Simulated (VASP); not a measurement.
Here is a VASP 6.6.1 calculation.

INCAR

```
ALGO = Normal ; EDIFF = 1E-6
ENCUT = 500 ; GGA = PS
GGA_COMPAT = F ; ISIF = 2
ISMEAR = 0 ; LASPH = T
LCHARG = T ; LELF = T
LREAL = F ; LVHAR = T
LWAVE = F ; NBANDS = 8
NELM = 120 ; PREC = Accurate
SIGMA = 0.1
```

KPOINTS

```
k-points
0
Gamma
  9 9 9
```

Contents of POSCAR:

```
Al
1.0
    1.4617767345      0.8439571912      2.2031281074
   -1.4617767345      0.8439571912      2.2031281074
    0.0000000000     -1.6879143823      2.2031281074
Al
1
Direct
    0.0000000000      0.0000000000      0.0000000000
```

Potentials or basis: VASP PAW PBE potentials, release 64 (Al).

The run is started by

```bash
$ cat potpaw_PBE.64/Al/POTCAR > POTCAR
$ mpirun -np 1 vasp_std > vasp.out
```

Q: What does it give for the band gap on the k mesh?

A: Zero (an odd number of electrons rules out a gap without spin polarisation).

Q: Predict the pressure.

A: 0.2 GPa.

Stress tensor (GPa, compression positive):
```
0.25 0.00 0.00
0.00 0.25 0.00
0.00 0.00 0.02
```

Caveat: the PAW data sets were made with another functional, which shifts forces and pressure a little.

Cost: the PBEsol single point behind this took 7 s of wall time on one MPI rank of Intel Xeon 8481C. The host was shared, so the time is rough.
